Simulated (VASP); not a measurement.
Wanted: the native input for a VASP 6.6.1 run.

- Task: single point
- Functional: PBEsol
- Potentials or basis: VASP PAW PBE potentials, release 64 (Be)
- Cutoff: 520 eV
- k mesh: 24 × 24 × 14
- Occupations: fermi-dirac, width 0.1 eV
- Spin: no spin polarisation
- Dipole correction: no
- Further INCAR settings: ALGO = Normal; EDIFF = 1e-06; NBANDS = 9

The structure of Be lies in POSCAR:

```
Be
1.0
    2.2567956629      0.0000000000      0.0000000000
   -1.1283978314      1.9544423752      0.0000000000
    0.0000000000      0.0000000000      3.5543541683
Be
2
Direct
    0.3333333333      0.6666666667      0.2500000000
    0.6666666667      0.3333333333      0.7500000000
```

These files were run (other wordings do the same):

INCAR

```
ALGO = Normal ; EDIFF = 1E-6
ENCUT = 520 ; GGA = PS
ISIF = 2 ; ISMEAR = -1
LASPH = True ; LCHARG = True
LELF = True ; LREAL = False
LVHAR = True ; LWAVE = False
NBANDS = 9 ; NELM = 100
PREC = Accurate ; SIGMA = 0.1
```

KPOINTS

```
k-points
0
Gamma
  24 24 14
```

Potentials or basis: VASP PAW PBE potentials, release 64 (Be).

Run with:

```bash
$ cat potpaw_PBE.64/Be/POTCAR > POTCAR
$ mpirun -np 1 vasp_std > vasp.out
```

Results of the run:

```json
{"Pressure": "0.4 GPa", "Band gap on the k mesh": "zero (bands 2 and 3 overlap by 2.06 eV)"}
```

Caveat: the PAW data sets were made with another functional, which shifts forces and pressure a little.

It took 28 s on 1 thread of Intel(R) Xeon(R) 6975P-C (Granite Rapids), on a shared host, peak memory 0.16 GiB.
